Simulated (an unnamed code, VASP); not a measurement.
## Two plane-wave programs on HC12

The input INCAR:

```
PREC = Accurate ; ENCUT = 520
EDIFF = 1E-6 ; ISMEAR = 0
SIGMA = 0.05 ; LREAL = Auto
LASPH = True ; NELM = 80
ALGO = Normal ; ISIF = 2
LWAVE = False ; LCHARG = True
LDIPOL = True ; IDIPOL = 3
DIPOL = 0.5 0.5 0.295 ; GGA = CA
LELF = True ; LVHAR = True
LVACPOTAV = True ; NBANDS = 68
```

KPOINTS

```
Automatic mesh
0
Gamma
  6 4 1
```

Contents of POSCAR:

```
HC12
1.0
    4.8892663280      0.0000000000      0.0000000000
   -2.4446331640      6.7739291692      0.0000000000
    0.0000000000      0.0000000000     22.7684096771
C H
24 2
Direct
    0.4020794403      0.3041588806      0.1756820110
    0.4020794403      0.8041588805      0.1756820110
    0.9020794403      0.3041588806      0.1756820110
    0.9020794403      0.8041588805      0.1756820110
    0.1630408159      0.3260816317      0.2059829668
    0.1630408159      0.8260816317      0.2059829668
    0.6630408159      0.3260816317      0.2059829668
    0.6630408159      0.8260816317      0.2059829668
    0.1846395683      0.3692791367      0.2666259491
    0.1846395683      0.8692791367      0.2666259491
    0.6846395683      0.3692791367      0.2666259491
    0.6846395683      0.8692791367      0.2666259491
    0.4461625696      0.3923265051      0.2960492075
    0.4461625696      0.8923265051      0.2960492075
    0.9461625696      0.3923265051      0.2960492075
    0.9461625696      0.8923265051      0.2960492075
    0.4715644646      0.4431294558      0.3591099590
    0.4715644646      0.9431294558      0.3591099590
    0.9715644646      0.4431294558      0.3591099590
    0.9715644646      0.9431294558      0.3591099590
    0.2327030006      0.4654044969      0.3851129614
    0.2327030006      0.9654044969      0.3851129614
    0.7327030006      0.4654044969      0.3851129614
    0.7327030006      0.9654044969      0.3851129614
    0.2327030006      0.7814163725      0.4610954312
    0.2327030006      1.1493926212      0.4610954312
```

Input for the unnamed code:

```yaml
crystal:
  lattice:
    - [4.889266328, 0.0, 0.0]
    - [-2.444633164, 6.7739291692, 0.0]
    - [0.0, 0.0, 22.7684096771]
  atoms:
    - { symbol: C, position: [0.4020794403, 0.3041588806, 0.175682011] }
    - { symbol: C, position: [0.4020794403, 0.8041588805, 0.175682011] }
    - { symbol: C, position: [0.9020794403, 0.3041588806, 0.175682011] }
    - { symbol: C, position: [0.9020794403, 0.8041588805, 0.175682011] }
    - { symbol: C, position: [0.1630408159, 0.3260816317, 0.2059829668] }
    - { symbol: C, position: [0.1630408159, 0.8260816317, 0.2059829668] }
    - { symbol: C, position: [0.6630408159, 0.3260816317, 0.2059829668] }
    - { symbol: C, position: [0.6630408159, 0.8260816317, 0.2059829668] }
    - { symbol: C, position: [0.1846395683, 0.3692791367, 0.2666259491] }
    - { symbol: C, position: [0.1846395683, 0.8692791367, 0.2666259491] }
    - { symbol: C, position: [0.6846395683, 0.3692791367, 0.2666259491] }
    - { symbol: C, position: [0.6846395683, 0.8692791367, 0.2666259491] }
    - { symbol: C, position: [0.4461625696, 0.3923265051, 0.2960492075] }
    - { symbol: C, position: [0.4461625696, 0.8923265051, 0.2960492075] }
    - { symbol: C, position: [0.9461625696, 0.3923265051, 0.2960492075] }
    - { symbol: C, position: [0.9461625696, 0.8923265051, 0.2960492075] }
    - { symbol: C, position: [0.4715644646, 0.4431294558, 0.359109959] }
    - { symbol: C, position: [0.4715644646, 0.9431294558, 0.359109959] }
    - { symbol: C, position: [0.9715644646, 0.4431294558, 0.359109959] }
    - { symbol: C, position: [0.9715644646, 0.9431294558, 0.359109959] }
    - { symbol: C, position: [0.2327030006, 0.4654044969, 0.3851129614] }
    - { symbol: C, position: [0.2327030006, 0.9654044969, 0.3851129614] }
    - { symbol: C, position: [0.7327030006, 0.4654044969, 0.3851129614] }
    - { symbol: C, position: [0.7327030006, 0.9654044969, 0.3851129614] }
    - { symbol: H, position: [0.2327030006, 0.7814163725, 0.4610954312] }
    - { symbol: H, position: [0.2327030006, 1.1493926212, 0.4610954312] }
basis:
  ecutwfc: 420
kpoints:
  mp_grid: { grid: [6, 4, 1] }
hamiltonian:
  xc: lda
  pseudopotentials: { kind: paw, paw: { folder: soft_1 } }
scf:
  occupations: { method: gaussian, width: 0.05 }
output:
  forces: true
  eigenvalues: true
efield:
  axis: 3
  dipole_correction: true
  ramp_width: 0.04
```

Alike in both runs: task single point; functional LDA; k mesh 6 × 4 × 1; occupations gaussian, width 0.05 eV; no spin polarisation.

|  | VASP | unnamed code |
| --- | --- | --- |
| version | VASP 6.6.1 | unnamed code |
| potentials or method | VASP PAW LDA potentials, release 64 (C, H) | scalar-relativistic, plane waves, PAW |
| plane-wave cutoff (eV) | 520 | 420 |
| valence electrons in the cell | 98 | 98 |

```tsv
	VASP	unnamed code	unnamed code less VASP
gap on the k mesh at the Fermi level (eV)	none	none	-
rms of the force components (eV/Å)	1.149	1.154	+0.0054
work function, face that differs most (eV)	6.06	6.06	-0.005
```

The unnamed code warns that its potentials were made for another functional, while VASP's fit it. LDA's correlation is that of Perdew and Zunger in VASP and of Perdew and Wang (1992) in the unnamed code. Atom by atom the forces differ by 0.024 eV/Å (rms over components). A gap of «none» marks a metal or a gap that the smearing closes.

How long it took:

- unnamed code: 87 s of wall time on 2 threads of an Arm Neoverse N1, started by `dft run input.yaml --threads 2 --pin off --max-ram 6144MiB --backend cpu --events-out ev --progress --plain --runs-dir out`.

Each time is that of a single run on a shared host, so it is rough. A time includes anything else that the run computed. The unnamed code was a development build.
